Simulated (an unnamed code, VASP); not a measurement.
Two plane-wave programs on Sn2GeP2

Contents of INCAR:

```
PREC = Accurate
ENCUT = 600
EDIFF = 1E-7
ISMEAR = 0
SIGMA = 0.1
LREAL = False
LASPH = True
NELM = 60
ALGO = Normal
ISIF = 3
LWAVE = False
LCHARG = False
GGA = PE
IBRION = 2
NSW = 90
EDIFFG = -0.04
```

Contents of KPOINTS:

```
regular mesh
0
Gamma
  6 6 6
```

The input POSCAR:

```
Sn2GeP2
1.0
   -2.5390849996      2.5390849996      4.5132999674
    2.5390849996     -2.5390849996      4.5132999674
    2.5390849996      2.5390849996     -4.5132999674
Sn Ge P
2 1 2
Direct
    0.1566563819      0.1566563819      0.0000000000
    0.8433436181      0.8433436181      0.0000000000
    0.5000000000      0.5000000000      0.0000000000
    0.7500000000      0.2500000000      0.5000000000
    0.2500000000      0.7500000000      0.5000000000
```

Input for the unnamed code:

```yaml
crystal:
  lattice:
    - [-2.5390849996, 2.5390849996, 4.5132999674]
    - [2.5390849996, -2.5390849996, 4.5132999674]
    - [2.5390849996, 2.5390849996, -4.5132999674]
  atoms:
    - { symbol: Sn, position: [0.1566563819, 0.1566563819, 0.0] }
    - { symbol: Sn, position: [0.8433436181, 0.8433436181, 0.0] }
    - { symbol: Ge, position: [0.5, 0.5, 0.0] }
    - { symbol: P, position: [0.75, 0.25, 0.5] }
    - { symbol: P, position: [0.25, 0.75, 0.5] }
basis:
  ecutwfc: 420
kpoints:
  mp_grid: { grid: [6, 6, 6] }
hamiltonian:
  xc: pbe
scf:
  occupations: { method: gaussian, width: 0.1 }
  lower_state_search: "off"
output:
  forces: true
  stress: true
  eigenvalues: true
relax:
  adjacent_minimum: "off"
  f_tol: 0.04
  max_steps: 70
  cell: { stress_tol: 0.4 }
```

Alike in both runs: task relaxation of cell and atoms; functional PBE; k mesh 6 × 6 × 6; occupations gaussian, width 0.1 eV; no spin polarisation.

```csv
,VASP,unnamed code
version,VASP 6.6.1,unnamed code
potentials or method,"VASP PAW PBE potentials, release 64 (Sn_d, Ge_d, P)","scalar-relativistic, plane waves, PAW"
plane-wave cutoff (eV),600,420
valence electrons in the cell,52,52
```

VASP gave:

```
gap on the k mesh at the Fermi level, each at its own relaxed structure (eV)  : none
relaxed volume (Å³/atom)                                                      : 23.54
relaxed length of the cell vector where the two differ most in proportion (Å) : 5.733
```

Q: What did the unnamed code give for the same quantities?

A: gap on the k mesh at the Fermi level, each at its own relaxed structure (eV): none; relaxed volume (Å³/atom): 23.53; relaxed length of the cell vector where the two differ most in proportion (Å): 5.731.

A gap of «none» marks a metal or a gap that the smearing closes.

Cost of the runs:

- unnamed code: 37 s of wall time on 1 thread of an Arm Neoverse V2, started by `dft run input.yaml --threads 1 --pin off --max-ram 2560MiB --backend cpu --events-out ev --progress --plain --runs-dir out`.

Each time is that of a single run on a host shared with other jobs, which can slow it. The unnamed code's time covers its whole relaxation, of 5 steps. The unnamed code was a development build. These times show the scale of the cost.
